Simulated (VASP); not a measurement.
# Al2O3 (Amm2) in VASP: notebook

The runs below take Al2O3 through single point, with BLYP+D3(BJ), PBEsol.

Everything below comes from runs of VASP 6.6.1. Logs are shortened: lines on timing, memory, paths and dates and some standing lists are left out, and cuts for length are marked.

## 1. The cell of the first run

The structure is orthorhombic, space group Amm2 (No. 38). The conventional cell has a = 7.098 Å, b = 2.998 Å, c = 4.815 Å, α = 90.00°, β = 90.00°, γ = 90.00°. Within 2.4 Å of Al (site symmetry m) lie 6 O at 1.79 to 2.35 Å. O (site symmetry m) has 3 Al at 1.79 to 1.80 Å within 2.4 Å. Within 2.5 Å of O (site symmetry mm2) lie 6 Al at 1.92 to 2.35 Å.

## 2. Single point, BLYP+D3(BJ)

The input, INCAR:

```
PREC = Accurate ; ENCUT = 520
EDIFF = 1E-6 ; ISMEAR = 0
SIGMA = 0.01 ; LREAL = False
LASPH = True ; NELM = 80
ALGO = Normal ; ISIF = 2
LWAVE = False ; LCHARG = True
GGA = B5 ; ALDAX = 1.0
AGGAX = 1.0 ; AGGAC = 1.0
ALDAC = 0.0 ; IVDW = 12
VDW_S6 = 1.0 ; VDW_S8 = 2.6996
VDW_A1 = 0.4298 ; VDW_A2 = 4.2359
LELF = True ; LVHAR = True
NBANDS = 20 ; ISYM = 0
```

The input, KPOINTS:

```
Automatic mesh
0
Gamma
  4 4 2
  0.5 0.5 0.5
```

The input, POSCAR:

```
Al2O3
1.0
    2.8343436815      0.0942386177      0.0000000000
   -1.3355583031      2.5017332074      0.0000000000
    0.0000000000      0.0000000000      7.0975077016
Al O
2 3
Direct
   -0.0185319801      0.0185319801      0.1998667976
   -0.0185319801      0.0185319801      0.8001332024
    0.3281621688      0.6718378312      0.2923436090
    0.7140729560      0.2859270440      0.0000000000
    0.3281621688      0.6718378312      0.7076563910
```

Potentials or basis: VASP PAW PBE potentials, release 64 (Al, O).

The run is started by

```sh
$ cat potpaw_PBE.64/Al/POTCAR potpaw_PBE.64/O/POTCAR > POTCAR
$ mpirun -np 1 vasp_std > vasp.out
```

OUTCAR:

```text
PREC = Accurate
   ENCUT = 520
   EDIFF = 1E-6
   ISMEAR = 0
   LREAL = False
   LASPH = True
   NELM = 80
   ISIF = 2
   GGA = B5
   IVDW = 12
   ISYM = 0
 IVDW          = 12

 ion  position               nearest neighbor table
   1  0.981  0.019  0.200-   3 1.79   3 1.80   3 1.80   4 1.92   4 2.35   4 2.35   2 2.84
   2  0.981  0.019  0.800-   5 1.79   5 1.80   5 1.80   4 1.92   4 2.35   4 2.35   1 2.84
   3  0.328  0.672  0.292-   1 1.79   1 1.80   1 1.80
   4  0.714  0.286  0.000-   1 1.92   2 1.92   1 2.35   2 2.35   1 2.35   2 2.35
   5  0.328  0.672  0.708-   2 1.79   2 1.80   2 1.80

IMPORTANT INFORMATION: All symmetrisations will be switched off!
NOSYMM: (Re-)initialisation of all symmetry stuff for point group C_1.

----------------------------------------------------------------------------------------

                                     Primitive cell

  volume of cell :      51.2201

  direct lattice vectors                    reciprocal lattice vectors
     2.834343682  0.094238618  0.000000000     0.346662114  0.185066682  0.000000000
    -1.335558303  2.501733207  0.000000000    -0.013058530  0.392751541  0.000000000
     0.000000000  0.000000000  7.097507702     0.000000000  0.000000000  0.140894528

  length of vectors
     2.835909911  2.835909911  7.097507702     0.392968571  0.392968571  0.140894528

  position of ions in fractional coordinates (direct lattice)
     0.981468020  0.018531980  0.199866798
     0.981468020  0.018531980  0.800133202
     0.328162169  0.671837831  0.292343609
     0.714072956  0.285927044  0.000000000
     0.328162169  0.671837831  0.707656391

  ion indices of the primitive-cell ions
   primitive index   ion index
                 1           1
                 2           2
                 3           3
                 4           4
                 5           5

----------------------------------------------------------------------------------------

 KPOINTS: Automatic mesh

Automatic generation of k-mesh.
 Grid dimensions read from file:
 generate k-points for:    4    4    2

 Generating k-lattice:

  Cartesian coordinates                     Fractional coordinates (reciprocal lattice)
     0.086665528  0.046266671  0.000000000     0.250000000  0.000000000  0.000000000
    -0.003264633  0.098187885  0.000000000     0.000000000  0.250000000  0.000000000
     0.000000000  0.000000000  0.070447264     0.000000000  0.000000000  0.500000000

  Length of vectors
     0.098242143  0.098242143  0.070447264
[... 46 lines left out ...]
   LREAL  =      F    real-space projection
   EDIFFG = 0.1E-04   stopping-criterion for IOM
   NSW    =      0    number of steps for IOM
   IBRION =     -1    ionic relax: 0-MD 1-quasi-New 2-CG
   NFREE  =      0    steps in history (QN), initial steepest desc. (CG)
   ISIF   =      2    stress and relaxation
   ISYM   =      0    0-nonsym 1-usesym 2-fastsym
   POTIM  = 0.5000    time-step for ionic-motion
   TEBEG  =    0.0;   TEEND  =   0.0 temperature during run
   PSTRESS=    0.0 pullay stress
   NELECT =      24.0000    total number of electrons
   NUPDOWN=      -1.0000    fix difference up-down
   EMIN   =  10.00;   EMAX   =-10.00  energy-range for DOS
   EFERMI =   0.00;   METHOD = LEGACY
   ISMEAR =     0;   SIGMA  =   0.01  broadening in eV -4-tet -1-fermi 0-gaus
   EFERMI_NEDOS =   21; number of points for ismear=-14 and -15
   IALGO  =     38    algorithm
   IMIX   =      4    mixing-type and parameters
     AMIX     =   0.40;   BMIX     =  1.00
     AMIX_MAG =   1.60;   BMIX_MAG =  1.00
  volume/ion in A,a.u.               =      10.24        69.13
  Fermi-wavevector in a.u.,A,eV,Ry     =   1.271545  2.402872 21.998264  1.616827
  Thomas-Fermi vector in A             =   2.404472
   LORBIT       =      0    0 simple, 1 ext, 2 COOP (PROOUT), +10 PAW based schemes
   GGA     = B5    functional components
   LHFCALC =     F    Hartree Fock is set to
   AEXX    =    0.0000 exact exchange contribution
   IVDW    =    12    specifies the selected vdW correction
   LEPSILON=     F    determine dielectric tensor
   LRPA    =     F    only Hartree local field effects (RPA)
 non-spin polarized calculation
 Gauss-broadening in eV      SIGMA  =   0.01
  energy-cutoff  :      520.00
  volume of cell :       51.22
 maximum number of plane-waves:      1389
 NGX is ok and might be reduce to    24
   NGX = 11   NGY = 11   NGZ = 27

 number of electron      23.9999999 magnetization

 Free energy of the ion-electron system (eV)
  ---------------------------------------------------
  ext. energy  EPLUGINS =         0.00000000
  ---------------------------------------------------
  free energy    TOTEN  =       -34.63763018 eV

  energy without entropy =      -34.63763018  energy(sigma->0) =      -34.63763018

 E-fermi :   4.2031     XC(G=0): -10.0100

 val. band max:        4.1530346090   @ k =   0.3750   0.3750   0.2500
 cond. band min:      10.3155729389   @ k =  -0.1250   0.1250   0.2500
 fundamental gap:      6.1625383299
 Fermi energy:         4.2031189977

 k-point     1 :       0.1250    0.1250    0.2500
  band No.  band energies     occupation
      1     -13.9457      2.00000
      2     -13.2027      2.00000
      3     -12.1991      2.00000
      4      -0.7199      2.00000
      5       0.7804      2.00000
      6       1.3602      2.00000
[... 357 lines left out ...]
     19      18.8522      0.00000
     20      19.0564      0.00000

------------------------ aborting loop because EDIFF is reached ----------------------------------------

 Edisp (eV)   -2.10502

 E8    (eV) :    -1.4442

  FORCE on cell =-STRESS in cart. coord.  units (eV):
  Direction    XX          YY          ZZ          XY          YZ          ZX
  --------------------------------------------------------------------------------------
  -------------------------------------------------------------------------------------
  Total       0.27437     0.25934     0.05108    -0.01302    -0.00000     0.00000
  in kB       8.58230     8.11218     1.59765    -0.40711    -0.00002     0.00005
  external pressure =        6.10 kB  Pullay stress =        0.00 kB

 VOLUME and BASIS-vectors are now :
 -----------------------------------------------------------------------------
  energy-cutoff  :      520.00
  volume of cell :       51.22
      direct lattice vectors                 reciprocal lattice vectors
     2.834343682  0.094238618  0.000000000     0.346662114  0.185066682  0.000000000
    -1.335558303  2.501733207  0.000000000    -0.013058530  0.392751541  0.000000000
     0.000000000  0.000000000  7.097507702     0.000000000  0.000000000  0.140894528

 POSITION                                       TOTAL-FORCE (eV/Angst)
 -----------------------------------------------------------------------------------
      2.75707      0.13885      1.41856         0.012576     -0.007261      0.004516
      2.75707      0.13885      5.67895         0.012576     -0.007261     -0.004514
      0.03285      1.71168      2.07491         0.007848     -0.004532      0.019308
      1.64206      0.78261      0.00000        -0.040850      0.023587      0.000006
      0.03285      1.71168      5.02260         0.007849     -0.004533     -0.019316
 -----------------------------------------------------------------------------------
    total drift:                                0.000486     -0.000278     -0.000007

  FREE ENERGIE OF THE ION-ELECTRON SYSTEM (eV)
  ---------------------------------------------------
  free  energy   TOTEN  =       -36.7426453559 eV

  energy  without entropy=      -36.7426453559  energy(sigma->0) =      -36.74264536
```

OSZICAR:

```text
N       E                     dE             d eps       ncg     rms          rms(c)
DAV:   1     0.101058821722E+03    0.10106E+03   -0.12806E+04   640   0.111E+03
DAV:   2    -0.341709430108E+02   -0.13523E+03   -0.13115E+03   748   0.252E+02
DAV:   3    -0.401331095413E+02   -0.59622E+01   -0.59474E+01   860   0.533E+01
DAV:   4    -0.401748061877E+02   -0.41697E-01   -0.41691E-01   792   0.487E+00
DAV:   5    -0.401754208206E+02   -0.61463E-03   -0.61463E-03   808   0.569E-01    0.140E+01
DAV:   6    -0.346679662246E+02    0.55075E+01   -0.18232E+01   720   0.297E+01    0.427E+00
DAV:   7    -0.346584979098E+02    0.94683E-02   -0.42727E-01   784   0.445E+00    0.252E+00
DAV:   8    -0.346373655646E+02    0.21132E-01   -0.54449E-02   768   0.224E+00    0.821E-01
DAV:   9    -0.346371136609E+02    0.25190E-03   -0.13965E-02   808   0.100E+00    0.158E-01
DAV:  10    -0.346375538167E+02   -0.44016E-03   -0.14466E-03   752   0.282E-01    0.103E-01
DAV:  11    -0.346376268447E+02   -0.73028E-04   -0.30404E-04   768   0.196E-01    0.322E-02
DAV:  12    -0.346376299018E+02   -0.30570E-05   -0.60595E-05   728   0.703E-02    0.116E-02
DAV:  13    -0.346376303846E+02   -0.48286E-06   -0.14973E-05   776   0.289E-02    0.673E-03
DAV:  14    -0.346376301808E+02    0.20377E-06   -0.11466E-06   560   0.122E-02
   1 F= -.36742645E+02 E0= -.36742645E+02  d E =-.900102E-14
```

stdout:

```text
POSCAR found type information on POSCAR AlO
 POSCAR found :  2 types and       5 ions
 scaLAPACK will be used
 -----------------------------------------------------------------------------
|                                                                             |
|                                                                             |
|     You enforced a specific xc type in the INCAR file but a different       |
|     I HOPE YOU KNOW WHAT YOU ARE DOING!                                     |
|                                                                             |
 -----------------------------------------------------------------------------

 LDA part: xc-table for (Slater(with rela. corr.)+VWN5), standard interpolation
 POSCAR, INCAR and KPOINTS ok, starting setup
 FFT: planning ... GRIDC
 FFT: planning ... GRID_SOFT
 FFT: planning ... GRID
 WAVECAR not read
 entering main loop
```

Run time: 21 s. Hardware: 1 thread of Intel Xeon Platinum 8488C (Sapphire Rapids), shared host; peak memory 0.18 GiB.

What came out:

- Free energy: -36.7426 eV
- Pressure: 0.6 GPa
- Largest force: 0.047 eV/Å
- Band gap on the k mesh: 6.16 eV, indirect (least direct gap 6.28 eV)
- Dispersion energy per atom: -0.421 eV

Forces in eV/Å, atoms in the order of the input:
```
Al   0.013 -0.007  0.005
Al   0.013 -0.007 -0.005
O    0.008 -0.005  0.019
O   -0.041  0.024  0.000
O    0.008 -0.005 -0.019
```

Caveat: the k points lie up to 0.62 Å⁻¹ apart; the PAW data sets were made with another functional, which shifts forces and pressure a little. Expect the measured gap to be larger: semilocal functionals such as BLYP lack the derivative discontinuity.

## 3. Single point, PBEsol

This run uses another cell than the first one, of 11.96 Å³/atom, 1.168 times its volume.

The input, INCAR:

```
  PREC = Accurate
  ENCUT = 520
  EDIFF = 1E-6
  ISMEAR = 0
  SIGMA = 0.01
  LREAL = F
  LASPH = T
  NELM = 100
  ALGO = Normal
  ISIF = 2
  LWAVE = F
  LCHARG = F
  GGA = PS
  ISYM = 0
  NBANDS = 20
```

KPOINTS is that of step 2.

The input, POSCAR:

```
Al2O3
1.0
    2.8379917719      0.0499835121      0.0000000000
   -1.3757083977      2.4827650016      0.0000000000
    0.0000000000      0.0000000000      8.4059128014
Al O
2 3
Direct
   -0.0090592372      0.0090592372      0.1655693886
   -0.0090592372      0.0090592372      0.8344306114
    0.3314955780      0.6685044220      0.2459655045
    0.6884606516      0.3115393484      0.0000000000
    0.3314955780      0.6685044220      0.7540344955
```

Potentials or basis: VASP PAW PBE potentials, release 64 (Al, O).

The run is started by

```sh
$ cat potpaw_PBE.64/Al/POTCAR potpaw_PBE.64/O/POTCAR > POTCAR
$ mpirun -np 1 vasp_std > vasp.out
```

Wall time 15 s (1 thread of Intel Xeon Platinum 8488C (Sapphire Rapids), shared host); peak memory 0.18 GiB.

The run converged. Its results:

```yaml
Free_energy: -38.1538 eV
Pressure: 0.2 GPa
Largest_force: 0.030 eV/Å
Band_gap_on_the_k_mesh: 5.94 eV, indirect (least direct gap 5.95 eV)
```

Forces in eV/Å, atoms in the order of the input:
```
Al   0.000  0.000  0.030
Al   0.000  0.000 -0.030
O    0.003 -0.002 -0.015
O   -0.005  0.003  0.000
O    0.003 -0.002  0.015
```

Stress tensor (GPa, compression positive):
```
 0.40  0.00  0.00
 0.00  0.40  0.00
 0.00  0.00 -0.12
```

Levels at points of the mesh, in eV from the valence-band top:
| k point | band 8 | band 9 | band 10 | band 11 | band 12 | band 13 | band 14 | band 15 | band 16 | band 17 |
| --- | --- | --- | --- | --- | --- | --- | --- | --- | --- | --- |
| (0.12, 0.12, 0.25) | -1.86 | -1.48 | -0.99 | -0.66 | 0.00 | 6.97 | 8.53 | 9.69 | 11.04 | 12.21 |

Caveat: the k points lie up to 0.63 Å⁻¹ apart; the PAW data sets were made with another functional, which shifts forces and pressure a little. A hybrid or GW would open this gap; PBEsol tends to underestimate it.
